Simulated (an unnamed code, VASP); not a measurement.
Two plane-wave programs on TiO2

```
Ti O
1.0
    -1.89981    1.89981    4.84792
     1.89981   -1.89981    4.84792
     1.89981    1.89981   -4.84792
Ti O
2 4
Direct
  0.00000 0.00000 0.00000
  0.75000 0.25000 0.50000
  0.20651 0.20651 0.00000
  0.95651 0.45651 0.50000
  0.54349 0.04349 0.50000
  0.79349 0.79349 0.00000
```

Alike in both runs: functional PBE; k mesh 10 × 10 × 10; occupations gaussian, width 0.02 eV; no spin polarisation.

The unnamed code relaxed the structure, and its values are those at the end. VASP's run is a single point on that final structure, the one shown.

```csv
,VASP,unnamed code
version,VASP 6.6.1,unnamed code
potentials or method,"VASP PAW PBE potentials, release 64 (Ti_sv, O)","scalar-relativistic, plane waves, PAW"
plane-wave cutoff (eV),520,420
valence electrons in the cell,48,48
```

|  | VASP | unnamed code | unnamed code less VASP |
| --- | --- | --- | --- |
| gap on the k mesh at the Fermi level (eV) | 2.11 | 2.13 | +0.023 |
| least direct gap on the mesh (eV) | 2.41 | 2.43 | +0.021 |
| pressure (GPa) | 0.7 | 0.0 | -0.66 |
| rms of the force components (eV/Å) | 0.009 | 0.000 | -0.0087 |

Cost of the runs:

|  | unnamed code | VASP |
| --- | --- | --- |
| wall time | 87 s | not given |
| run on | 1 thread | 1 core |
| processor | Intel Xeon Platinum 8259CL (Skylake/Cascade Lake) | Intel Xeon Platinum 8488C (Sapphire Rapids) |
| launch command | `dft run input.yaml --threads 1 --pin off --max-ram 2560MiB --backend cpu --events-out ev --progress --plain --runs-dir out` | `mpirun -np 1 vasp_std > vasp.out` |

Each time is that of a single run on a host shared with other jobs, which can slow it. The unnamed code's time covers its whole relaxation, of 4 steps. The unnamed code was a development build.
